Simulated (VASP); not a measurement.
Wanted: the native input for a VASP 6.6.1 run.

```yaml
Task: single point
Functional: PBE
Potentials_or_basis: VASP PAW PBE potentials, release 64 (Fe_sv)
Cutoff: 690 eV
k_mesh: 6 × 6 × 6
Occupations: gaussian, width 0.1 eV
Spin: no spin polarisation
Dipole_correction: no
Further_INCAR_settings: ALGO = Normal; EDIFF = 1e-06; NBANDS = 23
```

The structure of Fe lies in POSCAR:

```
Fe
1.0
    0.0000000000      2.4365235877      2.4365235877
    2.4365235877      0.0000000000      2.4365235877
    2.4365235877      2.4365235877      0.0000000000
Fe
2
Direct
    0.5000000000      0.5000000000      0.5000000000
    0.7500000000      0.7500000000      0.7500000000
```

This isn't the form of Fe at room conditions, which is bcc.

One way to write it, as run:

INCAR

```
  PREC = Accurate
  ENCUT = 690
  EDIFF = 1E-6
  ISMEAR = 0
  SIGMA = 0.1
  LREAL = F
  LASPH = T
  NELM = 120
  ALGO = Normal
  ISIF = 2
  LWAVE = F
  LCHARG = T
  GGA = PE
  LELF = T
  LVHAR = T
  NBANDS = 23
  GGA_COMPAT = F
```

KPOINTS

```
Automatic mesh
0
Gamma
  6 6 6
```

Potentials or basis: VASP PAW PBE potentials, release 64 (Fe_sv).

Launch:

```console
$ cat potpaw_PBE.64/Fe_sv/POTCAR > POTCAR
$ mpirun -np 1 vasp_std > vasp.out
```

It gave:

```yaml
Pressure: -1.2 GPa
Band_gap_on_the_k_mesh: zero (bands 16 and 17 overlap by 0.68 eV)
```

Caveat: the k points lie up to 0.37 Å⁻¹ apart, too coarse for converged energies and pressures of a metal; the run has no spin polarisation.

Wall time 8.3 s on 1 thread of Intel(R) Xeon(R) 6975P-C (Granite Rapids), with other jobs on the host, peak memory 0.16 GiB.
